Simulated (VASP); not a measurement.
Set up this calculation in VASP 6.6.1, as the native input.

```yaml
Task: single point
Functional: PBE
Potentials_or_basis: VASP PAW PBE potentials, release 64 (Li_sv, Ta_pv, Re)
Cutoff: 1000 eV
k_mesh: 4 × 4 × 4
Occupations: gaussian, width 0.1 eV
Spin: no spin polarisation
Dipole_correction: no
Second_try: not_converged
Further_INCAR_settings: ALGO = All; EDIFF = 1e-06; NBANDS = 34
```

The structure of Li6Ta2Re lies in POSCAR:

```
Li6Ta2Re
1.0
    0.0000000000      3.9339798100      3.9339798100
    3.9339798100      0.0000000000      3.9339798100
    3.9339798100      3.9339798100      0.0000000000
Li Ta Re
6 2 1
Direct
    0.0041117800      0.4958882200      0.4958882200
    0.4958882200      0.0041117800      0.0041117800
    0.4958882200      0.0041117800      0.4958882200
    0.0041117800      0.4958882200      0.0041117800
    0.4958882200      0.4958882200      0.0041117800
    0.0041117800      0.0041117800      0.4958882200
    0.7500000000      0.7500000000      0.7500000000
    0.2500000000      0.2500000000      0.2500000000
    0.0000000000      0.0000000000      0.0000000000
```

The cell was generated, and may not be a known phase.

One way to write it, as run:

INCAR

```
PREC = Accurate
ENCUT = 1000
EDIFF = 1E-6
ISMEAR = 0
SIGMA = 0.1
LREAL = False
LASPH = True
NELM = 300
ALGO = All
ISIF = 2
LWAVE = False
LCHARG = False
GGA = PE
NBANDS = 34
GGA_COMPAT = False
ISEARCH = 1
KPAR = 4
```

KPOINTS

```
Automatic mesh
0
Gamma
  4 4 4
```

Potentials or basis: VASP PAW PBE potentials, release 64 (Li_sv, Ta_pv, Re).

Launch:

```console
$ cat potpaw_PBE.64/Li_sv/POTCAR potpaw_PBE.64/Ta_pv/POTCAR potpaw_PBE.64/Re/POTCAR > POTCAR
$ mpirun -np 4 vasp_std > vasp.out
```

Results of the run:

* Pressure: 31.1 GPa
* Largest force: 0.762 eV/Å
* Band gap on the k mesh: zero (an odd number of electrons rules out a gap without spin polarisation)

Caveat: atoms lie so close that the PAW spheres overlap strongly, which falsifies energies and pressures; the cell stands under pressure; spin-orbit coupling is left out, which moves the levels of the heavy elements.

Run time: 5.9 min on 4 MPI ranks on Intel(R) Xeon(R) Platinum 8259CL CPU @ 2.50GHz (Skylake/Cascade Lake) (shared host), peak memory 0.63 GiB a rank.
